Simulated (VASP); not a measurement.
# Mo4Rh11 (a cell with a defect) in VASP: single point with LDA

Aim: the single point of Mo4Rh11 (a cell with a defect) with LDA.

All numbers are computed with VASP 6.6.1; they aren't measurements. Logs are shortened: lines on timing, memory, paths and dates and some standing lists are left out, and cuts for length are marked.

## (1) The cell of the first run

The cell holds a defect, 15 atoms: a = 5.542 Å, b = 5.542 Å, c = 8.837 Å, α = 90.00°, β = 90.00°, γ = 60.00°.

## (2) Single point, LDA

INCAR

```
SYSTEM = Mo4Rh11
PREC = Accurate
ENCUT = 520
EDIFF = 1E-7
ISMEAR = 0
SIGMA = 0.1
LREAL = Auto
LASPH = .True.
NELM = 80
ALGO = Normal
ISIF = 2
LWAVE = .False.
LCHARG = .False.
GGA = CA
NBANDS = 124
```

KPOINTS

```
regular mesh
0
Gamma
  3 3 2
  0 0 0
```

POSCAR

```
Mo4Rh11
1.0
    2.7709730000      4.7994610000      0.0000000000
   -2.7709730000      4.7994610000      0.0000000000
    0.0000000000      0.0000000000      8.8370480000
Mo Rh
4 11
Direct
    0.3395870489      0.3304065192      0.1278537810
    0.6789869299      0.6607543452      0.3759782679
    0.3395958258      0.3304102437      0.6240957388
    0.6681627429      0.6660981252      0.8759753257
    0.8257697467      0.8376991303      0.1247249081
    0.1579893359      0.6749456541      0.3759728362
    0.3329257318      0.8337400667      0.1328354220
    0.1580503599      0.1674755690      0.3759767968
    0.8257471469      0.3369365378      0.1247400716
    0.8257827794      0.8376840141      0.6272325329
    0.1784623198      0.6587708612      0.8759808705
    0.3329335242      0.8337287322      0.6191130794
    0.1784586152      0.1631712053      0.8759789468
    0.8257506999      0.3369321513      0.6272138615
    0.6719263399      0.1642346374      0.8759735151
```

Potentials or basis: VASP PAW LDA potentials, release 64 (Mo_sv, Rh_pv).

Command:

```bash
cat potpaw_LDA.64/Mo_sv/POTCAR potpaw_LDA.64/Rh_pv/POTCAR > POTCAR
mpirun -np 1 vasp_std > vasp.out
```

OUTCAR:

```text
SYSTEM = Mo4Rh11
   PREC = Accurate
   ENCUT = 520
   EDIFF = 1E-7
   ISMEAR = 0
   LREAL = Auto
   LASPH = .True.
   NELM = 80
   ISIF = 2
   GGA = CA

 ion  position               nearest neighbor table
   1  0.340  0.330  0.128-   9 2.71   5 2.71  11 2.73  13 2.73  15 2.74   8 2.75   6 2.75   7 2.77
                             7 2.77   5 2.83   9 2.83
   2  0.679  0.661  0.376-   6 2.69   8 2.70  10 2.71   5 2.71  14 2.71   9 2.71  12 2.72   7 2.72
                             8 2.85   6 2.85
   3  0.340  0.330  0.624-  14 2.71  10 2.71  11 2.73  13 2.73  15 2.74   8 2.75   6 2.75  12 2.77
                            12 2.77  10 2.83  14 2.83
   4  0.668  0.666  0.876-  10 2.71  14 2.71   9 2.71   5 2.71  11 2.73  13 2.73  15 2.77  15 2.77
                            12 2.78   7 2.78  13 2.81  11 2.81
   5  0.826  0.838  0.125-  15 2.70   4 2.71   2 2.71   1 2.71   6 2.73   7 2.74   9 2.77  11 2.77
                             9 2.78   7 2.80   1 2.83
   6  0.158  0.675  0.376-   7 2.68  12 2.68   2 2.69   8 2.73   5 2.73  10 2.73   1 2.75   3 2.75
                             8 2.81   2 2.85
   7  0.333  0.834  0.133-   6 2.68   8 2.68   2 2.72   9 2.74   5 2.74  11 2.77  13 2.77   1 2.77
                             1 2.77   4 2.78   5 2.80   9 2.80
   8  0.158  0.167  0.376-  12 2.68   7 2.68   2 2.70   6 2.73  14 2.73   9 2.73   1 2.75   3 2.75
                             6 2.81   2 2.85
   9  0.826  0.337  0.125-  15 2.70   4 2.71   2 2.71   1 2.71   8 2.73   7 2.74   5 2.77  13 2.77
                             5 2.78   7 2.80   1 2.83
  10  0.826  0.838  0.627-  15 2.70   4 2.71   2 2.71   3 2.71   6 2.73  12 2.74  14 2.77  11 2.77
                            14 2.78  12 2.80   3 2.83
  11  0.178  0.659  0.876-   1 2.73   3 2.73   4 2.73  15 2.74  13 2.75   7 2.77  12 2.77  10 2.77
                             5 2.77  13 2.80  15 2.80   4 2.81
  12  0.333  0.834  0.619-   6 2.68   8 2.68   2 2.72  14 2.74  10 2.74  11 2.77  13 2.77   3 2.77
                             3 2.77   4 2.78  10 2.80  14 2.80
  13  0.178  0.163  0.876-   1 2.73   3 2.73   4 2.73  15 2.74  11 2.75   7 2.77  12 2.77   9 2.77
                            14 2.77  11 2.80  15 2.80   4 2.81
  14  0.826  0.337  0.627-  15 2.70   4 2.71   2 2.71   3 2.71   8 2.73  12 2.74  10 2.77  13 2.77
                            10 2.78  12 2.80   3 2.83
  15  0.672  0.164  0.876-  10 2.70   5 2.70  14 2.70   9 2.70  13 2.74  11 2.74   3 2.74   1 2.74
                             4 2.77   4 2.77  11 2.80  13 2.80

  LATTYP: Found a hexagonal cell.
 ALAT       =     5.5419416505
 C/A-ratio  =     1.5945761535

  Lattice vectors:

 A1 = (   2.7709730000,  -4.7994610000,   0.0000000000)
 A2 = (   2.7709730000,   4.7994610000,   0.0000000000)
 A3 = (   0.0000000000,   0.0000000000,   8.8370480000)

Analysis of symmetry for initial positions (statically):
=====================================================================
 Subroutine PRICEL returns:
 Original cell was already a primitive cell.

 Routine SETGRP: Setting up the symmetry group for a
 hexagonal supercell.

 Subroutine GETGRP returns: Found  1 space group operations
 (whereof  1 operations were pure point group operations)
 out of a pool of 24 trial point group operations.

The static configuration has the point symmetry C_1 .

Analysis of symmetry for dynamics (positions and initial velocities):
=====================================================================
 Subroutine PRICEL returns:
 Original cell was already a primitive cell.

 Routine SETGRP: Setting up the symmetry group for a
 hexagonal supercell.

 Subroutine GETGRP returns: Found  1 space group operations
 (whereof  1 operations were pure point group operations)
 out of a pool of 24 trial point group operations.

The dynamic configuration has the point symmetry C_1 .

 Subroutine INISYM returns: Found  1 space group operations
 (whereof  1 operations are pure point group operations),
 and found     1 'primitive' translations

----------------------------------------------------------------------------------------

                                     Primitive cell

  volume of cell :     235.0509

  direct lattice vectors                    reciprocal lattice vectors
     2.770973000  4.799461000  0.000000000     0.180442032  0.104178365  0.000000000
    -2.770973000  4.799461000  0.000000000    -0.180442032  0.104178365  0.000000000
     0.000000000  0.000000000  8.837048000     0.000000000  0.000000000  0.113159960

  length of vectors
     5.541941650  5.541941650  8.837048000     0.208356567  0.208356567  0.113159960

  position of ions in fractional coordinates (direct lattice)
     0.339587049  0.330406519  0.127853781
     0.678986930  0.660754345  0.375978268
     0.339595826  0.330410244  0.624095739
     0.668162743  0.666098125  0.875975326
     0.825769747  0.837699130  0.124724908
     0.157989336  0.674945654  0.375972836
     0.332925732  0.833740067  0.132835422
     0.158050360  0.167475569  0.375976797
     0.825747147  0.336936538  0.124740072
     0.825782779  0.837684014  0.627232533
     0.178462320  0.658770861  0.875980871
     0.332933524  0.833728732  0.619113079
     0.178458615  0.163171205  0.875978947
     0.825750700  0.336932151  0.627213862
     0.671926340  0.164234637  0.875973515

  ion indices of the primitive-cell ions
   primitive index   ion index
                 1           1
                 2           2
                 3           3
                 4           4
                 5           5
                 6           6
                 7           7
                 8           8
                 9           9
                10          10
                11          11
                12          12
                13          13
                14          14
                15          15

----------------------------------------------------------------------------------------

 KPOINTS: regular mesh

Automatic generation of k-mesh.
 Grid dimensions read from file:
 generate k-points for:    3    3    2

 Generating k-lattice:

  Cartesian coordinates                     Fractional coordinates (reciprocal lattice)
     0.060147344  0.034726122  0.000000000     0.333333333 -0.000000000  0.000000000
    -0.060147344  0.034726122  0.000000000    -0.000000000  0.333333333  0.000000000
     0.000000000  0.000000000  0.056579980     0.000000000  0.000000000  0.500000000

  Length of vectors
     0.069452189  0.069452189  0.056579980

  Shift w.r.t. Gamma in fractional coordinates (k-lattice)
     0.000000000  0.000000000  0.000000000

 Subroutine IBZKPT returns following result:
 ===========================================

 Found     10 irreducible k-points:

 Following reciprocal coordinates:
            Coordinates               Weight
  0.000000  0.000000  0.000000      1.000000
  0.333333 -0.000000  0.000000      2.000000
  0.333333  0.333333  0.000000      2.000000
 -0.000000  0.333333  0.000000      2.000000
 -0.333333  0.333333  0.000000      2.000000
  0.000000  0.000000  0.500000      1.000000
  0.333333 -0.000000  0.500000      2.000000
  0.333333  0.333333  0.500000      2.000000
 -0.000000  0.333333  0.500000      2.000000
 -0.333333  0.333333  0.500000      2.000000
   k-points           NKPTS =     10   k-points in BZ     NKDIM =     10   number of bands    NBANDS=    124
   number of dos      NEDOS =    301   number of ions     NIONS =     15
   total plane-waves  NPLWV = 123480
   dimension x,y,z NGX =    42 NGY =   42 NGZ =   70
   dimension x,y,z NGXF=    84 NGYF=   84 NGZF=  140
   ions per type =               4  11
   NGX,Y,Z   is equivalent  to a cutoff of  12.60, 12.60, 13.17 a.u.
   NGXF,Y,Z  is equivalent  to a cutoff of  25.20, 25.20, 26.34 a.u.
 SYSTEM =  Mo4Rh11
   PREC   = accura    normal or accurate (medium, high low for compatibility)
   ISTART =      0    job   : 0-new  1-cont  2-samecut
   ICHARG =      2    charge: 1-file 2-atom 10-const
   ISPIN  =      1    spin polarized calculation?
   LNONCOLLINEAR =      F non collinear calculations
   LSORBIT =      F    spin-orbit coupling
   LASPH  =      T    aspherical Exc in radial PAW
   ENCUT  =  520.0 eV  38.22 Ry    6.18 a.u.  10.30 10.30 16.43*2*pi/ulx,y,z
   NELM   =     80;   NELMIN=  2; NELMDL= -5     # of ELM steps
   EDIFF  = 0.1E-06   stopping-criterion for ELM
   LREAL  =      T    real-space projection
   EDIFFG = 0.1E-05   stopping-criterion for IOM
   NSW    =      0    number of steps for IOM
   IBRION =     -1    ionic relax: 0-MD 1-quasi-New 2-CG
   NFREE  =      0    steps in history (QN), initial steepest desc. (CG)
   ISIF   =      2    stress and relaxation
   ISYM   =      2    0-nonsym 1-usesym 2-fastsym
   POTIM  = 0.5000    time-step for ionic-motion
   TEBEG  =    0.0;   TEEND  =   0.0 temperature during run
   PSTRESS=    0.0 pullay stress
   NELECT =     221.0000    total number of electrons
   NUPDOWN=      -1.0000    fix difference up-down
   EMIN   =  10.00;   EMAX   =-10.00  energy-range for DOS
   EFERMI =   0.00;   METHOD = LEGACY
   ISMEAR =     0;   SIGMA  =   0.10  broadening in eV -4-tet -1-fermi 0-gaus
   EFERMI_NEDOS =   21; number of points for ismear=-14 and -15
   IALGO  =     38    algorithm
   IMIX   =      4    mixing-type and parameters
     AMIX     =   0.40;   BMIX     =  1.00
     AMIX_MAG =   1.60;   BMIX_MAG =  1.00
  volume/ion in A,a.u.               =      15.67       105.75
  Fermi-wavevector in a.u.,A,eV,Ry     =   1.603805  3.030752 34.996782  2.572191
  Thomas-Fermi vector in A             =   2.700410
   LORBIT       =      0    0 simple, 1 ext, 2 COOP (PROOUT), +10 PAW based schemes
   GGA     = CA    functional components
   LHFCALC =     F    Hartree Fock is set to
   AEXX    =    0.0000 exact exchange contribution
   IVDW    =     0    specifies the selected vdW correction
   LEPSILON=     F    determine dielectric tensor
   LRPA    =     F    only Hartree local field effects (RPA)
 non-spin polarized calculation
 Gauss-broadening in eV      SIGMA  =   0.10
  energy-cutoff  :      520.00
  volume of cell :      235.05
 maximum number of plane-waves:      6375
 NGX is ok and might be reduce to    42
   NGX = 21   NGY = 21   NGZ = 33

 number of electron     221.0000007 magnetization

 Free energy of the ion-electron system (eV)
  ---------------------------------------------------
  ext. energy  EPLUGINS =         0.00000000
  ---------------------------------------------------
  free energy    TOTEN  =      -144.39705680 eV

  energy without entropy =     -144.35663354  energy(sigma->0) =     -144.37684517

 E-fermi :  10.4352     XC(G=0): -13.4787

 val. band max:       10.3747268949   @ k =   0.0000   0.0000   0.5000
 cond. band min:      10.4489024428   @ k =   0.3333  -0.0000   0.5000
 fundamental gap:      0.0741755479
 Fermi energy:        10.4351716298

 k-point     1 :       0.0000    0.0000    0.0000
  band No.  band energies     occupation
      1     -50.9148      2.00000
      2     -50.8489      2.00000
      3     -50.8486      2.00000
      4     -50.8026      2.00000
      5     -36.2078      2.00000
      6     -36.2073      2.00000
[... 114 lines left out ...]
    121      11.8877      0.00000
    122      12.0632      0.00000

 k-point     2 :       0.3333   -0.0000    0.0000
  band No.  band energies     occupation
      1     -50.9151      2.00000
      2     -50.8492      2.00000
      3     -50.8489      2.00000
      4     -50.8030      2.00000
      5     -36.1962      2.00000
      6     -36.1706      2.00000
[... 998 lines left out ...]
      5     -36.1605      2.00000
      6     -36.1576      2.00000
[... 114 lines left out ...]
    121      11.2669      0.00000
    122      11.3399      0.00000
 [bands above 122 left out]

------------------------ aborting loop because EDIFF is reached ----------------------------------------

  FORCE on cell =-STRESS in cart. coord.  units (eV):
  Direction    XX          YY          ZZ          XY          YZ          ZX
  --------------------------------------------------------------------------------------
  -------------------------------------------------------------------------------------
  Total      -33.1683208    -32.9172586    -37.1234803     -0.2159315      0.0005330      0.0005725
  in kB     -226.0851812   -224.3738659   -253.0447295     -1.4718534      0.0036334      0.0039021
  external PRESSURE =    -234.5012589 kB  Pullay stress =       0.0000000 kB

 VOLUME and BASIS-vectors are now :
 -----------------------------------------------------------------------------
  energy-cutoff  :      520.00
  volume of cell :      235.05
      direct lattice vectors                 reciprocal lattice vectors
     2.770973000  4.799461000  0.000000000     0.180442032  0.104178365  0.000000000
    -2.770973000  4.799461000  0.000000000    -0.180442032  0.104178365  0.000000000
     0.000000000  0.000000000  8.837048000     0.000000000  0.000000000  0.113159960

 POSITION                                       TOTAL-FORCE (eV/Angst)
 -----------------------------------------------------------------------------------
      0.02544      3.21561      1.12985         0.001545      0.000600      0.011285
      0.05052      6.43004      3.32254        -0.009432     -0.006039      0.001543
      0.02545      3.21567      5.51516         0.001568      0.000874     -0.010931
      0.00572      6.40373      7.74104         0.002122      0.001721      0.000752
     -0.03306      7.98375      1.10220         0.001866      0.015460      0.011344
     -1.43247      3.99764      3.32249        -0.004318      0.006486     -0.001060
     -1.38774      5.59937      1.17387        -0.008008     -0.004197     -0.008118
     -0.02612      1.56235      3.32253         0.003430     -0.007949     -0.000822
      1.35448      5.58026      1.10233         0.014352     -0.005464      0.011141
     -0.03298      7.98374      5.54288         0.000535      0.014975     -0.010767
     -1.33092      4.01827      7.74108        -0.012493      0.000220     -0.001597
     -1.38769      5.59935      5.47113        -0.007358     -0.004148      0.008325
      0.04236      1.63964      7.74107        -0.005533     -0.011311     -0.001194
      1.35450      5.58025      5.54272         0.013689     -0.006119     -0.010462
      1.40680      4.01312      7.74102         0.008037      0.004890      0.000560
 -----------------------------------------------------------------------------------
    total drift:                               -0.002981     -0.001750     -0.004861

  FREE ENERGIE OF THE ION-ELECTRON SYSTEM (eV)
  ---------------------------------------------------
  free  energy   TOTEN  =      -144.3970568019 eV

  energy  without entropy=     -144.3566335412  energy(sigma->0) =     -144.37684517
```

Wall time 16 min (1 thread of Intel Xeon 6975P-C, shared host); peak memory 0.39 GiB.

What came out:

```
Free energy   : -144.3971 eV
Pressure      : -23.5 GPa
Largest force : 0.019 eV/Å
```

Forces in eV/Å, atoms in the order of the input:
```
Mo   0.002  0.001  0.011
Mo  -0.009 -0.006  0.002
Mo   0.002  0.001 -0.011
Mo   0.002  0.002  0.001
Rh   0.002  0.015  0.011
Rh  -0.004  0.006 -0.001
Rh  -0.008 -0.004 -0.008
Rh   0.003 -0.008 -0.001
Rh   0.014 -0.005  0.011
Rh   0.001  0.015 -0.011
Rh  -0.012  0.000 -0.002
Rh  -0.007 -0.004  0.008
Rh  -0.006 -0.011 -0.001
Rh   0.014 -0.006 -0.010
Rh   0.008  0.005  0.001
```

Stress tensor (GPa, compression positive):
```
-22.61  -0.15   0.00
 -0.15 -22.44   0.00
  0.00   0.00 -25.30
```

Caveat: the k points lie up to 0.44 Å⁻¹ apart.
